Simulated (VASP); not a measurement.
# Si (Fd-3m) in VASP: vibrations by perturbation theory with PBE

Aim: the vibrations by perturbation theory of Si with PBE.

Everything below comes from runs of VASP 6.6.1. Logs are shortened: lines on timing, memory, paths and dates and some standing lists are left out, and cuts for length are marked.

## Step 1: The cell of the first run

The structure is cubic, space group Fd-3m (No. 227). The conventional cell has a = 5.470 Å, b = 5.470 Å, c = 5.470 Å, α = 90.00°, β = 90.00°, γ = 90.00°. Si (site symmetry -43m) has 4 Si at 2.37 Å within 3.1 Å.

## Step 2: Vibrations by perturbation theory, PBE

Input file INCAR:

```
PREC = Accurate
ENCUT = 500
EDIFF = 1E-8
ISMEAR = 0
SIGMA = 0.01
LREAL = F
LASPH = T
NELM = 120
ALGO = Normal
ISIF = 2
LWAVE = F
LCHARG = T
GGA = PE
NBANDS = 11
IBRION = 8
NSW = 1
GGA_COMPAT = F
```

Input file KPOINTS:

```
regular mesh
0
Gamma
  8 8 8
```

Input file POSCAR:

```
Si
1.0
    0.0000000000      2.7351619049      2.7351619049
    2.7351619049      0.0000000000      2.7351619049
    2.7351619049      2.7351619049      0.0000000000
Si
2
Direct
    0.0000000000      0.0000000000      0.0000000000
    0.2500000000      0.2500000000      0.2500000000
```

Potentials or basis: VASP PAW PBE potentials, release 64 (Si).

Launch:

```sh
> cat potpaw_PBE.64/Si/POTCAR > POTCAR
> mpirun -np 1 vasp_std > vasp.out
```

OUTCAR:

```text
PREC = Accurate
   ENCUT = 500
   EDIFF = 1E-8
   ISMEAR = 0
   LREAL = F
   LASPH = T
   NELM = 120
   ISIF = 2
   GGA = PE
   IBRION = 8
   NSW = 1

 ion  position               nearest neighbor table
   1  0.000  0.000  0.000-   2 2.37   2 2.37   2 2.37   2 2.37
   2  0.250  0.250  0.250-   1 2.37   1 2.37   1 2.37   1 2.37

  LATTYP: Found a face centered cubic cell.
 ALAT       =     5.4703238098

  Lattice vectors:

 A1 = (   0.0000000000,   2.7351619049,   2.7351619049)
 A2 = (   2.7351619049,   0.0000000000,   2.7351619049)
 A3 = (   2.7351619049,   2.7351619049,   0.0000000000)

Analysis of symmetry for initial positions (statically):
=====================================================================
 Subroutine PRICEL returns:
 Original cell was already a primitive cell.

 Routine SETGRP: Setting up the symmetry group for a
 face centered cubic supercell.

 Subroutine GETGRP returns: Found 48 space group operations
 (whereof 24 operations were pure point group operations)
 out of a pool of 48 trial point group operations.

The static configuration has the point symmetry T_d .
 The point group associated with its full space group is O_h .

Analysis of symmetry for dynamics (positions and initial velocities):
=====================================================================
 Subroutine PRICEL returns:
 Original cell was already a primitive cell.

 Routine SETGRP: Setting up the symmetry group for a
 face centered cubic supercell.

 Subroutine GETGRP returns: Found 48 space group operations
 (whereof 24 operations were pure point group operations)
 out of a pool of 48 trial point group operations.

The dynamic configuration has the point symmetry T_d .
 The point group associated with its full space group is O_h .

 Subroutine INISYM returns: Found 48 space group operations
 (whereof 24 operations are pure point group operations),
 and found     1 'primitive' translations

----------------------------------------------------------------------------------------

                                     Primitive cell

  volume of cell :      40.9241

  direct lattice vectors                    reciprocal lattice vectors
     0.000000000  2.735161905  2.735161905    -0.182804535  0.182804535  0.182804535
     2.735161905  0.000000000  2.735161905     0.182804535 -0.182804535  0.182804535
     2.735161905  2.735161905  0.000000000     0.182804535  0.182804535 -0.182804535

  length of vectors
     3.868103061  3.868103061  3.868103061     0.316626742  0.316626742  0.316626742

  position of ions in fractional coordinates (direct lattice)
     0.000000000  0.000000000  0.000000000
     0.250000000  0.250000000  0.250000000

  ion indices of the primitive-cell ions
   primitive index   ion index
                 1           1
                 2           2

----------------------------------------------------------------------------------------

 KPOINTS: regular mesh

Automatic generation of k-mesh.
 Grid dimensions read from file:
 generate k-points for:    8    8    8

 Generating k-lattice:

  Cartesian coordinates                     Fractional coordinates (reciprocal lattice)
    -0.022850567  0.022850567  0.022850567     0.125000000  0.000000000  0.000000000
     0.022850567 -0.022850567  0.022850567     0.000000000  0.125000000  0.000000000
     0.022850567  0.022850567 -0.022850567     0.000000000  0.000000000  0.125000000

  Length of vectors
     0.039578343  0.039578343  0.039578343

  Shift w.r.t. Gamma in fractional coordinates (k-lattice)
     0.000000000  0.000000000  0.000000000

 Subroutine IBZKPT returns following result:
[... 76 lines left out ...]
   AEXX    =    0.0000 exact exchange contribution
   IVDW    =     0    specifies the selected vdW correction
   LEPSILON=     F    determine dielectric tensor
   LRPA    =     F    only Hartree local field effects (RPA)
 non-spin polarized calculation
 Gauss-broadening in eV      SIGMA  =   0.01
  energy-cutoff  :      500.00
  volume of cell :       40.92
 maximum number of plane-waves:      1056
   NGX = 15   NGY = 15   NGZ = 15

--------------------------------------- Ionic step        1  -------------------------------------------

 number of electron       8.0000000 magnetization

 Free energy of the ion-electron system (eV)
  ---------------------------------------------------
  ext. energy  EPLUGINS =         0.00000000
  ---------------------------------------------------
  free energy    TOTEN  =       -10.84606055 eV

  energy without entropy =      -10.84606055  energy(sigma->0) =      -10.84606055

 E-fermi :   5.7108     XC(G=0):  -9.3229

 val. band max:        5.6088607359   @ k =   0.0000   0.0000   0.0000
 cond. band min:       6.2602923908   @ k =   0.3750   0.3750   0.0000
 fundamental gap:      0.6514316549
 Fermi energy:         5.7107532139

 k-point     1 :       0.0000    0.0000    0.0000
  band No.  band energies     occupation
      1      -6.2002      2.00000
      2       5.6089      2.00000
      3       5.6089      2.00000
      4       5.6089      2.00000
      5       8.1648      0.00000
      6       8.1648      0.00000
      7       8.1648      0.00000
      8       8.7329      0.00000
      9      13.3168      0.00000
     10      13.3168      0.00000
     11      13.4832      0.00000
[... 309 lines left out ...]
 k-point    24 :      -0.3750    0.2500    0.1250
  band No.  band energies     occupation
      1      -3.3941      2.00000
      2      -1.0955      2.00000
      3       2.2237      2.00000
      4       3.5000      2.00000
      5       8.6306      0.00000
      6       8.7555      0.00000
      7      11.4530      0.00000
      8      12.6730      0.00000
      9      12.9124      0.00000
     10      16.1137      0.00000
     11      17.1565      0.00000

 [... further k-points ...]

------------------------ aborting loop because EDIFF is reached ----------------------------------------

  FORCE on cell =-STRESS in cart. coord.  units (eV):
  Direction    XX          YY          ZZ          XY          YZ          ZX
  --------------------------------------------------------------------------------------
  -------------------------------------------------------------------------------------
  Total       -0.0206294     -0.0206294     -0.0206294      0.0000000      0.0000000      0.0000000
  in kB       -0.8076416     -0.8076416     -0.8076416      0.0000000      0.0000000      0.0000000
  external PRESSURE =      -0.8076416 kB  Pullay stress =       0.0000000 kB

 VOLUME and BASIS-vectors are now :
 -----------------------------------------------------------------------------
  energy-cutoff  :      500.00
  volume of cell :       40.92
      direct lattice vectors                 reciprocal lattice vectors
     0.000000000  2.735161905  2.735161905    -0.182804535  0.182804535  0.182804535
     2.735161905  0.000000000  2.735161905     0.182804535 -0.182804535  0.182804535
     2.735161905  2.735161905  0.000000000     0.182804535  0.182804535 -0.182804535

 POSITION                                       TOTAL-FORCE (eV/Angst)
 -----------------------------------------------------------------------------------
      0.00000      0.00000      0.00000         0.000000      0.000000      0.000000
      1.36758      1.36758      1.36758        -0.000000     -0.000000     -0.000000
 -----------------------------------------------------------------------------------
    total drift:                                0.000000      0.000000     -0.000000

  FREE ENERGIE OF THE ION-ELECTRON SYSTEM (eV)
  ---------------------------------------------------
  free  energy   TOTEN  =       -10.8460605456 eV

  energy  without entropy=      -10.8460605456  energy(sigma->0) =      -10.84606055

[... ionic steps 2 to 3 ...]

--------------------------------------- Ionic step        4  -------------------------------------------

 Free energy of the ion-electron system (eV)
  ---------------------------------------------------
  ---------------------------------------------------
  free energy    TOTEN  =        -0.01735095 eV

  energy without entropy =       -0.01735095

------------------------ aborting loop because EDIFF is reached ----------------------------------------

 INTERNAL STRAIN TENSOR  FOR ION    1  DIRECTION 1   (eV/Angst):
 -----------------------------------------------------------------------------
    -0.01130  0.00000  0.00000
     0.00000  0.00671  8.65876
     0.00000  8.65876  0.00671

 INTERNAL STRAIN TENSOR FOR ION    2 for displacements in x,y,z  (eV/Angst):
          X           Y           Z          XY          YZ          ZX
  --------------------------------------------------------------------------------
  x     0.00000     0.00000     0.00000     0.00000    -8.65876     0.00000
  y     0.00000    -0.00000     0.00000     0.00000     0.00000    -8.65876
  z     0.00000     0.00000     0.00000    -8.65876     0.00000     0.00000

 SECOND DERIVATIVES (NOT SYMMETRIZED)
 ------------------------------------
               1X          1Y          1Z          2X          2Y          2Z
  1X   -13.041245    0.000000    0.000000   13.041245    0.000000    0.000000
  1Y     0.000000  -13.041245    0.000000    0.000000   13.041245    0.000000
  1Z     0.000000    0.000000  -13.041245    0.000000    0.000000   13.041245
  2X    13.041245    0.000000    0.000000  -13.041245    0.000000    0.000000
  2Y     0.000000   13.041245    0.000000    0.000000  -13.041245    0.000000
  2Z     0.000000    0.000000   13.041245    0.000000    0.000000  -13.041245

 Eigenvectors and eigenvalues of the dynamical matrix
 ----------------------------------------------------

   1 f  =   15.065656 THz    94.660307 2PiTHz  502.536185 cm-1    62.306518 meV
             X         Y         Z           dx          dy          dz
      0.000000  0.000000  0.000000     0.000000   -0.707107    0.000000
      1.367581  1.367581  1.367581     0.000000    0.707107    0.000000
[... 21 lines left out ...]
   6 f  =    0.000000 THz     0.000000 2PiTHz    0.000000 cm-1     0.000000 meV
             X         Y         Z           dx          dy          dz
      0.000000  0.000000  0.000000     0.000000    0.000000    0.707107
      1.367581  1.367581  1.367581     0.000000    0.000000    0.707107

--------------------------------------------------------------------------------------------------------

 ELASTIC MODULI CONTR FROM IONIC RELAXATION (kBar)
 Direction    XX          YY          ZZ          XY          YZ          ZX
 --------------------------------------------------------------------------------
 XX          -0.0000      0.0000      0.0000      0.0000      0.0000      0.0000
 YY           0.0000     -0.0000      0.0000      0.0000      0.0000     -0.0000
 ZZ           0.0000      0.0000     -0.0000      0.0000      0.0000      0.0000
 XY           0.0000      0.0000      0.0000   -225.0730      0.0000      0.0000
 YZ           0.0000      0.0000      0.0000      0.0000   -225.0730      0.0000
 ZX           0.0000     -0.0000      0.0000      0.0000      0.0000   -225.0730
 --------------------------------------------------------------------------------
```

It took 58 s on 1 thread of Intel Xeon 8481C, shared host; peak memory 0.21 GiB.

Results:

| Property | Result |
| --- | --- |
| Highest phonon frequency at Γ | 503 cm⁻¹ |

Phonon frequencies in cm⁻¹ (negative: imaginary):
```
              q point        frequencies
(0.000, 0.000, 0.000)  0 0 0 503 503 503
```
